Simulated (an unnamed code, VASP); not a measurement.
**One calculation of Sb2O, two programs**

File INCAR:

```
  ALGO = Normal
  EDIFF = 1E-6
  EDIFFG = -0.01
  ENCUT = 600
  GGA = PE
  IBRION = 2
  ISIF = 3
  ISMEAR = 0
  LASPH = T
  LCHARG = F
  LREAL = F
  LWAVE = F
  NELM = 60
  NSW = 100
  PREC = Accurate
  SIGMA = 0.1
```

The input KPOINTS:

```
k-points
0
Gamma
  8 8 8
```

POSCAR

```
Sb2O
1.0
   -3.1570095911      3.1570095911      3.0429864145
    3.1570095911     -3.1570095911      3.0429864145
    3.1570095911      3.1570095911     -3.0429864145
Sb O
4 2
Direct
    0.7402350625      0.2402350625      0.9804701251
    0.2402350625      0.2597649375      0.5000000000
    0.2597649375      0.7597649375      0.0195298749
    0.7597649375      0.7402350625      0.5000000000
    0.2500000000      0.2500000000      0.0000000000
    0.7500000000      0.7500000000      0.0000000000
```

Input for the unnamed code:

```yaml
crystal:
  lattice:
    - [-3.1570095911, 3.1570095911, 3.0429864145]
    - [3.1570095911, -3.1570095911, 3.0429864145]
    - [3.1570095911, 3.1570095911, -3.0429864145]
  atoms:
    - { symbol: Sb, position: [0.7402350625, 0.2402350625, 0.9804701251] }
    - { symbol: Sb, position: [0.2402350625, 0.2597649375, 0.5] }
    - { symbol: Sb, position: [0.2597649375, 0.7597649375, 0.0195298749] }
    - { symbol: Sb, position: [0.7597649375, 0.7402350625, 0.5] }
    - { symbol: O, position: [0.25, 0.25, 0.0] }
    - { symbol: O, position: [0.75, 0.75, 0.0] }
basis:
  ecutwfc: 420
kpoints:
  mp_grid: { grid: [8, 8, 8] }
hamiltonian:
  xc: pbe
scf:
  occupations: { method: gaussian, width: 0.1 }
output:
  forces: true
  stress: true
  eigenvalues: true
  write_density: true
  write_potential: true
  elf: true
  volumetric_format: npy
relax:
  adjacent_minimum: "off"
  f_tol: 0.01
  max_steps: 80
  cell: { stress_tol: 0.05 }
```

Change from the starting cell: species swapped into the In2Ag type (I4/mcm, No. 140).

Alike in both runs: task relaxation of cell and atoms; functional PBE; k mesh 8 × 8 × 8; occupations gaussian, width 0.1 eV; no spin polarisation.

|  | VASP | unnamed code |
| --- | --- | --- |
| version | VASP 6.6.1 | unnamed code |
| potentials or method | VASP PAW PBE potentials, release 64 (Sb, O) | scalar-relativistic, plane waves, PAW |
| plane-wave cutoff (eV) | 600 | 420 |
| valence electrons in the cell | 32 | 72 |

|  | VASP | unnamed code | unnamed code less VASP |
| --- | --- | --- | --- |
| gap on the k mesh at the Fermi level, each at its own relaxed structure (eV) | none | none | - |
| relaxed volume (Å³/atom) | 20.10 | 20.22 | +0.111 |
| relaxed length of the cell vector where the two differ most in proportion (Å) | 5.393 | 5.402 | +0.0098 |

A gap of «none» marks a metal or a gap that the smearing closes. VASP's potentials hold 32 valence electrons a cell and the unnamed code's 72, so a difference there can come from the potentials and not from the codes.

Spin-orbit coupling is off throughout.

How long it took:

- unnamed code: 77 s of wall time on 1 thread of an Arm Neoverse V2, started by `dft run input.yaml --threads 1 --pin off --max-ram 2560MiB --backend cpu --events-out ev --progress --plain --runs-dir out`.

Each run was timed once on a host shared with other jobs, which can slow it. The unnamed code's time covers its whole relaxation, of 5 steps. The unnamed code was a development build.
